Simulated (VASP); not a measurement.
The system is Cd.

```xyz
1
Lattice="-1.7843 1.7843 1.7843 1.7843 -1.7843 1.7843 1.7843 1.7843 -1.7843" Properties=species:S:1:pos:R:3 pbc="T T T"
Cd    0.0000    0.0000    0.0000
```

This isn't the form of Cd at room conditions, which is hcp.

```yaml
Program: VASP 6.6.1
Task: relaxation of cell and atoms
Functional: PBE
Dispersion: D4
Potentials_or_basis: VASP PAW PBE potentials, release 64 (Cd)
Cutoff: 600 eV
k_mesh: 10 × 10 × 10
Occupations: fermi-dirac, width 0.05 eV
Spin: no spin polarisation
```

At the start: pressure -1.2 GPa; volume 22.72 Å³/atom.

Where does the relaxation end?

Over 3 steps the energy falls by 2.9 meV/atom and the volume is 22.00 Å³/atom (-3.2 %); space group Im-3m (No. 229, to 0.1 Å) before and after.

The path:
| step | energy change (eV) | largest force (eV/Å) | pressure (GPa) | volume (Å³) |
| --- | --- | --- | --- | --- |
| 1 | 0.0000 | 0.0000 | -1.24 | 22.72 |
| 2 | -0.0028 | 0.0000 | -0.28 | 22.15 |
| 3 | -0.0029 | 0.0000 | 0.03 | 22.00 |

Final structure:
```yaml
crystal:
  lattice:
    - [-1.76526, 1.76526, 1.76526]
    - [1.76526, -1.76526, 1.76526]
    - [1.76526, 1.76526, -1.76526]
  atoms:
    - { symbol: Cd, position: [0.00000, 0.00000, 0.00000] }
```

The PBE+D4 cell relaxation behind this took 22 s (wall time) on one MPI rank of Intel Xeon Platinum 8488C (Sapphire Rapids). Launch command: `mpirun -np 1 vasp_std > vasp.out`. The host was shared with other jobs.
